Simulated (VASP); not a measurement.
# TiC (Fm-3m) in VASP: notebook

The runs below take TiC through single point, relaxation of cell and atoms, with LDA, revPBE+D3(BJ).

Program: VASP 6.6.1. These are calculated values, not measurements. Logs are shortened: lines on timing, memory, paths and dates and some standing lists are left out, and cuts for length are marked.

## (1) The cell of the first run

Symmetry: Fm-3m, No. 225, cubic system. The conventional cell has a = 4.261 Å, b = 4.261 Å, c = 4.261 Å, α = 90.00°, β = 90.00°, γ = 90.00°. Ti (site symmetry m-3m) has 6 C at 2.13 Å within 2.8 Å. C (site symmetry m-3m) has 6 Ti at 2.13 Å within 2.8 Å.

## (2) Single point, LDA

File INCAR:

```
PREC = Accurate
ENCUT = 600
EDIFF = 1E-6
ISMEAR = -1
SIGMA = 0.1
LREAL = F
LASPH = T
NELM = 120
ALGO = Normal
ISIF = 2
LWAVE = F
LCHARG = T
GGA = CA
LELF = T
LVHAR = T
NBANDS = 15
GGA_COMPAT = F
```

File KPOINTS:

```
Automatic mesh
0
Gamma
  13 13 13
```

File POSCAR:

```
TiC
1.0
    0.0000000000      2.1304663472      2.1304663472
    2.1304663472      0.0000000000      2.1304663472
    2.1304663472      2.1304663472      0.0000000000
Ti C
1 1
Direct
    0.0000000000      0.0000000000      0.0000000000
    0.5000000000      0.5000000000      0.5000000000
```

Potentials or basis: VASP PAW LDA potentials, release 64 (Ti_sv, C).

Command:

```
$ cat potpaw_LDA.64/Ti_sv/POTCAR potpaw_LDA.64/C/POTCAR > POTCAR
$ mpirun -np 1 vasp_std > vasp.out
```

OUTCAR:

```text
PREC = Accurate
   ENCUT = 600
   EDIFF = 1E-6
   ISMEAR = -1
   LREAL = F
   LASPH = T
   NELM = 120
   ISIF = 2
   GGA = CA

 ion  position               nearest neighbor table
   1  0.000  0.000  0.000-   2 2.13   2 2.13   2 2.13   2 2.13   2 2.13   2 2.13
   2  0.500  0.500  0.500-   1 2.13   1 2.13   1 2.13   1 2.13   1 2.13   1 2.13

  LATTYP: Found a face centered cubic cell.
 ALAT       =     4.2609326944

  Lattice vectors:

 A1 = (   0.0000000000,   2.1304663472,   2.1304663472)
 A2 = (   2.1304663472,   0.0000000000,   2.1304663472)
 A3 = (   2.1304663472,   2.1304663472,   0.0000000000)

Analysis of symmetry for initial positions (statically):
=====================================================================
 Subroutine PRICEL returns:
 Original cell was already a primitive cell.

 Routine SETGRP: Setting up the symmetry group for a
 face centered cubic supercell.

 Subroutine GETGRP returns: Found 48 space group operations
 (whereof 48 operations were pure point group operations)
 out of a pool of 48 trial point group operations.

The static configuration has the point symmetry O_h .

Analysis of symmetry for dynamics (positions and initial velocities):
=====================================================================
 Subroutine PRICEL returns:
 Original cell was already a primitive cell.

 Routine SETGRP: Setting up the symmetry group for a
 face centered cubic supercell.

 Subroutine GETGRP returns: Found 48 space group operations
 (whereof 48 operations were pure point group operations)
 out of a pool of 48 trial point group operations.

The dynamic configuration has the point symmetry O_h .

 Subroutine INISYM returns: Found 48 space group operations
 (whereof 48 operations are pure point group operations),
 and found     1 'primitive' translations

----------------------------------------------------------------------------------------

                                     Primitive cell

  volume of cell :      19.3399

  direct lattice vectors                    reciprocal lattice vectors
     0.000000000  2.130466347  2.130466347    -0.234690400  0.234690400  0.234690400
     2.130466347  0.000000000  2.130466347     0.234690400 -0.234690400  0.234690400
     2.130466347  2.130466347  0.000000000     0.234690400  0.234690400 -0.234690400

  length of vectors
     3.012934402  3.012934402  3.012934402     0.406495697  0.406495697  0.406495697

  position of ions in fractional coordinates (direct lattice)
     0.000000000  0.000000000  0.000000000
     0.500000000  0.500000000  0.500000000

  ion indices of the primitive-cell ions
   primitive index   ion index
                 1           1
[... 85 lines left out ...]
   NUPDOWN=      -1.0000    fix difference up-down
   EMIN   =  10.00;   EMAX   =-10.00  energy-range for DOS
   EFERMI =   0.00;   METHOD = LEGACY
   ISMEAR =    -1;   SIGMA  =   0.10  broadening in eV -4-tet -1-fermi 0-gaus
   EFERMI_NEDOS =   21; number of points for ismear=-14 and -15
   IALGO  =     38    algorithm
   IMIX   =      4    mixing-type and parameters
     AMIX     =   0.40;   BMIX     =  1.00
     AMIX_MAG =   1.60;   BMIX_MAG =  1.00
  volume/ion in A,a.u.               =       9.67        65.26
  Fermi-wavevector in a.u.,A,eV,Ry     =   1.536845  2.904216 32.135511  2.361893
  Thomas-Fermi vector in A             =   2.643437
   LORBIT       =      0    0 simple, 1 ext, 2 COOP (PROOUT), +10 PAW based schemes
   GGA     = CA    functional components
   LHFCALC =     F    Hartree Fock is set to
   AEXX    =    0.0000 exact exchange contribution
   IVDW    =     0    specifies the selected vdW correction
   LEPSILON=     F    determine dielectric tensor
   LRPA    =     F    only Hartree local field effects (RPA)
 non-spin polarized calculation
  energy-cutoff  :      600.00
  volume of cell :       19.34
 maximum number of plane-waves:       657
   NGX = 13   NGY = 13   NGZ = 13

 number of electron      16.0000003 magnetization

 Free energy of the ion-electron system (eV)
  ---------------------------------------------------
  ext. energy  EPLUGINS =         0.00000000
  ---------------------------------------------------
  free energy    TOTEN  =       -20.54450883 eV

  energy without entropy =      -20.53463444  energy(sigma->0) =      -20.53957163

 E-fermi :   9.8145     XC(G=0): -13.2314

 val. band max:        9.6392998464   @ k =   0.3846   0.3846   0.0000
 cond. band min:       9.8238268217   @ k =   0.1538   0.1538   0.0000
 fundamental gap:      0.1845269753
 Fermi energy:         9.8145470188

 k-point     1 :       0.0000    0.0000    0.0000
  band No.  band energies     occupation
      1     -45.9129      2.00000
      2     -22.2895      2.00000
      3     -22.2895      2.00000
      4     -22.2895      2.00000
      5      -2.6069      2.00000
      6      10.4730      0.00276
      7      10.4730      0.00276
      8      10.4730      0.00276
      9      11.5774      0.00000
     10      11.5774      0.00000
     11      11.5774      0.00000
     12      11.6444      0.00000
     13      11.6444      0.00000
     14      21.1734      0.00000
[... 401 lines left out ...]
      2     -22.8229      2.00000
      3     -22.4151      2.00000
      4     -22.3836      2.00000
      5       0.5062      2.00000
      6       4.8007      2.00000
      7       6.8334      2.00000
      8       7.3854      2.00000
      9      11.9024      0.00000
     10      13.0130      0.00000
     11      13.9286      0.00000
     12      16.7593      0.00000
     13      17.6144      0.00000
     14      20.7131      0.00000
     15      25.1515      0.00000

 [... further k-points ...]

------------------------ aborting loop because EDIFF is reached ----------------------------------------

  FORCE on cell =-STRESS in cart. coord.  units (eV):
  Direction    XX          YY          ZZ          XY          YZ          ZX
  --------------------------------------------------------------------------------------
  -------------------------------------------------------------------------------------
  Total        0.0708547      0.0708547      0.0708547      0.0000000      0.0000000      0.0000000
  in kB        5.8698225      5.8698225      5.8698225      0.0000000      0.0000000      0.0000000
  external PRESSURE =       5.8698225 kB  Pullay stress =       0.0000000 kB

 VOLUME and BASIS-vectors are now :
 -----------------------------------------------------------------------------
  energy-cutoff  :      600.00
  volume of cell :       19.34
      direct lattice vectors                 reciprocal lattice vectors
     0.000000000  2.130466347  2.130466347    -0.234690400  0.234690400  0.234690400
     2.130466347  0.000000000  2.130466347     0.234690400 -0.234690400  0.234690400
     2.130466347  2.130466347  0.000000000     0.234690400  0.234690400 -0.234690400

 POSITION                                       TOTAL-FORCE (eV/Angst)
 -----------------------------------------------------------------------------------
      0.00000      0.00000      0.00000         0.000000      0.000000      0.000000
      2.13047      2.13047      2.13047         0.000000      0.000000     -0.000000
 -----------------------------------------------------------------------------------
    total drift:                                0.000000     -0.000000     -0.000000

  FREE ENERGIE OF THE ION-ELECTRON SYSTEM (eV)
  ---------------------------------------------------
  free  energy   TOTEN  =       -20.5445088286 eV

  energy  without entropy=      -20.5346344386  energy(sigma->0) =      -20.53957163
```

OSZICAR:

```text
N       E                     dE             d eps       ncg     rms          rms(c)
DAV:   1     0.123153558985E+03    0.12315E+03   -0.87046E+03  2520   0.142E+03
DAV:   2    -0.179425228149E+02   -0.14110E+03   -0.13186E+03  2723   0.354E+02
DAV:   3    -0.257178906415E+02   -0.77754E+01   -0.76155E+01  3235   0.798E+01
DAV:   4    -0.259716287478E+02   -0.25374E+00   -0.25355E+00  3204   0.133E+01
DAV:   5    -0.259767339776E+02   -0.51052E-02   -0.51028E-02  3155   0.168E+00    0.190E+01
DAV:   6    -0.211508862189E+02    0.48258E+01   -0.11518E+01  3608   0.566E+01    0.679E+00
DAV:   7    -0.205844426836E+02    0.56644E+00   -0.20513E+00  2961   0.205E+01    0.525E+00
DAV:   8    -0.205541352871E+02    0.30307E-01   -0.11366E-01  2843   0.374E+00    0.317E+00
DAV:   9    -0.205475504274E+02    0.65849E-02   -0.76692E-02  3374   0.322E+00    0.757E-01
DAV:  10    -0.205459546650E+02    0.15958E-02   -0.96647E-03  3286   0.138E+00    0.573E-01
DAV:  11    -0.205445393329E+02    0.14153E-02   -0.27275E-03  2891   0.737E-01    0.981E-02
DAV:  12    -0.205445176344E+02    0.21699E-04   -0.25960E-04  2877   0.177E-01    0.415E-02
DAV:  13    -0.205445089864E+02    0.86480E-05   -0.16480E-05  3157   0.357E-02    0.577E-03
DAV:  14    -0.205445088286E+02    0.15780E-06   -0.32172E-07  1918   0.528E-03
   1 F= -.20544509E+02 E0= -.20539572E+02  d E =-.987439E-02
```

Wall time 15 s (1 thread of Intel Xeon 8481C, shared host); peak memory 0.15 GiB.

Results:

```yaml
Free_energy: -20.5445 eV
Pressure: 0.6 GPa
Band_gap_on_the_k_mesh: zero (bands 8 and 9 overlap by 1.05 eV)
```

## (3) Relaxation of cell and atoms, revPBE+D3(BJ)

This run uses another cell than the first one, of 10.07 Å³/atom.

File INCAR:

```
PREC     = Accurate       # precision mode
ENCUT    = 600            # plane-wave cutoff, eV
EDIFF    = 1E-7           # SCF threshold, eV
ISMEAR   = -1             # smearing method
SIGMA    = 0.1            # smearing width, eV
LREAL    = False          # projectors in reciprocal space
LASPH    = True           # aspherical terms in the spheres
NELM     = 120            # most SCF steps
ALGO     = Normal         # electronic algorithm
ISIF     = 3              # what is computed and relaxed
LWAVE    = False          # write WAVECAR
LCHARG   = False          # write CHGCAR
GGA      = RE             # functional
IVDW     = 12             # dispersion correction
IBRION   = 2              # ionic algorithm
NSW      = 80             # ionic steps
EDIFFG   = -0.01          # ionic threshold
GGA_COMPAT= False        
NELMIN   = 4
```

KPOINTS is that of step 2.

File POSCAR:

```
TiC
1.0
    0.0000000000      2.1593000000      2.1593000000
    2.1593000000      0.0000000000      2.1593000000
    2.1593000000      2.1593000000      0.0000000000
Ti C
1 1
Direct
    0.0000000000      0.0000000000      0.0000000000
    0.5000000000      0.5000000000      0.5000000000
```

Potentials or basis: VASP PAW PBE potentials, release 64 (Ti_sv, C).

Command:

```
$ cat potpaw_PBE.64/Ti_sv/POTCAR potpaw_PBE.64/C/POTCAR > POTCAR
$ mpirun -np 1 vasp_std > vasp.out
```

OUTCAR:

```text
PREC = Accurate
   ENCUT = 600
   EDIFF = 1E-7
   ISMEAR = -1
   LREAL = False
   LASPH = True
   NELM = 120
   ISIF = 3
   GGA = RE
   IVDW = 12
   IBRION = 2
   NSW = 80
   EDIFFG = -0.01
   NELMIN = 4
 IVDW          = 12

 ion  position               nearest neighbor table
   1  0.000  0.000  0.000-   2 2.16   2 2.16   2 2.16   2 2.16   2 2.16   2 2.16
   2  0.500  0.500  0.500-   1 2.16   1 2.16   1 2.16   1 2.16   1 2.16   1 2.16

  LATTYP: Found a face centered cubic cell.
 ALAT       =     4.3186000000

  Lattice vectors:

 A1 = (   0.0000000000,   2.1593000000,   2.1593000000)
 A2 = (   2.1593000000,   0.0000000000,   2.1593000000)
 A3 = (   2.1593000000,   2.1593000000,   0.0000000000)

Analysis of symmetry for initial positions (statically):
=====================================================================
 Subroutine PRICEL returns:
 Original cell was already a primitive cell.

 Routine SETGRP: Setting up the symmetry group for a
 face centered cubic supercell.

 Subroutine GETGRP returns: Found 48 space group operations
 (whereof 48 operations were pure point group operations)
 out of a pool of 48 trial point group operations.

The static configuration has the point symmetry O_h .

Analysis of symmetry for dynamics (positions and initial velocities):
=====================================================================
 Subroutine PRICEL returns:
 Original cell was already a primitive cell.

 Routine SETGRP: Setting up the symmetry group for a
 face centered cubic supercell.

 Subroutine GETGRP returns: Found 48 space group operations
 (whereof 48 operations were pure point group operations)
 out of a pool of 48 trial point group operations.

The dynamic configuration has the point symmetry O_h .

 Subroutine INISYM returns: Found 48 space group operations
 (whereof 48 operations are pure point group operations),
 and found     1 'primitive' translations

----------------------------------------------------------------------------------------

                                     Primitive cell

  volume of cell :      20.1358

  direct lattice vectors                    reciprocal lattice vectors
     0.000000000  2.159300000  2.159300000    -0.231556523  0.231556523  0.231556523
     2.159300000  0.000000000  2.159300000     0.231556523 -0.231556523  0.231556523
[... 101 lines left out ...]
   EFERMI_NEDOS =   21; number of points for ismear=-14 and -15
   IALGO  =     38    algorithm
   IMIX   =      4    mixing-type and parameters
     AMIX     =   0.40;   BMIX     =  1.00
     AMIX_MAG =   1.60;   BMIX_MAG =  1.00
  volume/ion in A,a.u.               =      10.07        67.94
  Fermi-wavevector in a.u.,A,eV,Ry     =   1.516323  2.865436 31.283015  2.299237
  Thomas-Fermi vector in A             =   2.625728
   LORBIT       =      0    0 simple, 1 ext, 2 COOP (PROOUT), +10 PAW based schemes
   GGA     = RE    functional components
   LHFCALC =     F    Hartree Fock is set to
   AEXX    =    0.0000 exact exchange contribution
   IVDW    =    12    specifies the selected vdW correction
   LEPSILON=     F    determine dielectric tensor
   LRPA    =     F    only Hartree local field effects (RPA)
 conjugate gradient relaxation of ions
 non-spin polarized calculation
  energy-cutoff  :      600.00
  volume of cell :       20.14
 maximum number of plane-waves:       686
   NGX = 13   NGY = 13   NGZ = 13

--------------------------------------- Ionic step        1  -------------------------------------------

 number of electron      16.0000002 magnetization

 Free energy of the ion-electron system (eV)
  ---------------------------------------------------
  ext. energy  EPLUGINS =         0.00000000
  ---------------------------------------------------
  free energy    TOTEN  =       -17.96483752 eV

  energy without entropy =      -17.95502957  energy(sigma->0) =      -17.95993355

 E-fermi :   9.6033     XC(G=0): -12.6750

 val. band max:        9.5423573321   @ k =   0.4615   0.4615   0.0000
 cond. band min:       9.6517656990   @ k =   0.3846   0.3077   0.0000
 fundamental gap:      0.1094083669
 Fermi energy:         9.6032640640

 k-point     1 :       0.0000    0.0000    0.0000
  band No.  band energies     occupation
      1     -47.0622      2.00000
      2     -23.0320      2.00000
      3     -23.0320      2.00000
      4     -23.0320      2.00000
      5      -2.8864      2.00000
      6      10.3139      0.00164
      7      10.3139      0.00164
      8      10.3139      0.00164
      9      11.2930      0.00000
     10      11.2930      0.00000
     11      11.2930      0.00000
     12      11.3311      0.00000
[... 424 lines left out ...]
--------------------------------------- Ionic step        3  -------------------------------------------

 number of electron      16.0000004 magnetization

 Free energy of the ion-electron system (eV)
  ---------------------------------------------------
  ext. energy  EPLUGINS =         0.00000000
  ---------------------------------------------------
  free energy    TOTEN  =       -17.92147408 eV

  energy without entropy =      -17.91191751  energy(sigma->0) =      -17.91669579

 E-fermi :  10.0028     XC(G=0): -12.8502

 val. band max:        9.9671649591   @ k =   0.4615   0.4615   0.0000
 cond. band min:      10.0521431756   @ k =   0.3846   0.3077   0.0000
 fundamental gap:      0.0849782165
 Fermi energy:        10.0027561128

 k-point     1 :       0.0000    0.0000    0.0000
  band No.  band energies     occupation
      1     -46.5667      2.00000
      2     -22.5175      2.00000
      3     -22.5175      2.00000
      4     -22.5175      2.00000
      5      -2.6447      2.00000
      6      10.7224      0.00150
      7      10.7224      0.00150
      8      10.7224      0.00150
      9      11.7337      0.00000
     10      11.7337      0.00000
     11      11.7337      0.00000
     12      11.8009      0.00000
[... 378 lines left out ...]
  FREE ENERGIE OF THE ION-ELECTRON SYSTEM (eV)
  ---------------------------------------------------
  free  energy   TOTEN  =       -19.7034002958 eV

  energy  without entropy=      -19.6938437293  energy(sigma->0) =      -19.69862201

 reached required accuracy - stopping structural energy minimisation
```

OSZICAR:

```text
N       E                     dE             d eps       ncg     rms          rms(c)
DAV:   1     0.127842738723E+03    0.12784E+03   -0.93551E+03  2016   0.178E+03
DAV:   2    -0.126054343289E+02   -0.14045E+03   -0.13372E+03  2104   0.403E+02
[... 36 lines left out ...]
DAV:   7    -0.179213613783E+02   -0.60969E-04   -0.13292E-03  2432   0.364E-01    0.136E-01
DAV:   8    -0.179214651510E+02   -0.10377E-03   -0.47065E-04  2088   0.269E-01    0.115E-02
DAV:   9    -0.179214759173E+02   -0.10766E-04   -0.22513E-05  2340   0.438E-02    0.134E-02
DAV:  10    -0.179214755969E+02    0.32043E-06   -0.74873E-07  2304   0.859E-03    0.119E-02
DAV:  11    -0.179214741394E+02    0.14575E-05   -0.29217E-06  2432   0.986E-03    0.269E-03
DAV:  12    -0.179214741505E+02   -0.11064E-07   -0.17922E-06  2492   0.877E-03    0.183E-03
DAV:  13    -0.179214740760E+02    0.74469E-07   -0.25141E-07  1792   0.442E-03
   3 F= -.19703400E+02 E0= -.19698622E+02  d E =-.179679E-01
```

CONTCAR:

```text
TiC
   1.00000000000000
     0.0000000000000000    2.1354966131307536    2.1354966131307536
     2.1354966131307536    0.0000000000000000    2.1354966131307536
     2.1354966131307536    2.1354966131307536   -0.0000000000000000
  Ti              C
     1     1
Direct
     0.0000000000000000    0.0000000000000000    0.0000000000000000
     0.5000000000000000    0.5000000000000000    0.5000000000000000

  0.00000000E+00  0.00000000E+00  0.00000000E+00
  0.00000000E+00  0.00000000E+00  0.00000000E+00
```

It took 36 s on 1 thread of Intel Xeon 8481C, shared host; peak memory 0.17 GiB.

What came out:

* Free energy: -19.7034 eV
* Relaxed volume: 9.74 Å³/atom
* Relaxed cell: a = 3.020 Å, b = 3.020 Å, c = 3.020 Å, α = 60.00°, β = 60.00°, γ = 60.00°
* Space group after relaxing (to 0.1 Å): Fm-3m (No. 225)
* Energy gained by relaxing: 9.0 meV/atom
* Ionic steps: 3
* Pressure after relaxing: -0.1 GPa
* Band gap on the k mesh: zero (bands 8 and 9 overlap by 1.11 eV)
* Dispersion energy per atom: -0.891 eV

Step by step:
```
step  energy change (eV)  largest force (eV/Å)  pressure (GPa)  volume (Å³)
   1              0.0000                0.0000           -8.42        20.14
   2              0.0145                0.0000           12.87        18.63
   3             -0.0180                0.0000           -0.08        19.48
```

Final structure:
```
Ti C
1.0
     0.00000    2.13550    2.13550
     2.13550    0.00000    2.13550
     2.13550    2.13550    0.00000
Ti C
1 1
Direct
  0.00000 0.00000 0.00000
  0.50000 0.50000 0.50000
```

Levels at points of the mesh, in eV from the Fermi level:
| k point | band 6 | band 7 | band 8 | band 9 | band 10 | band 11 |
| --- | --- | --- | --- | --- | --- | --- |
| (0.00, 0.00, 0.00) | 0.72 | 0.72 | 0.72 | 1.73 | 1.73 | 1.73 |

Caveat: the PAW data sets were made with another functional, which shifts forces and pressure a little.

The gap in the log of VASP goes by the Fermi energy; the results here count the filled bands.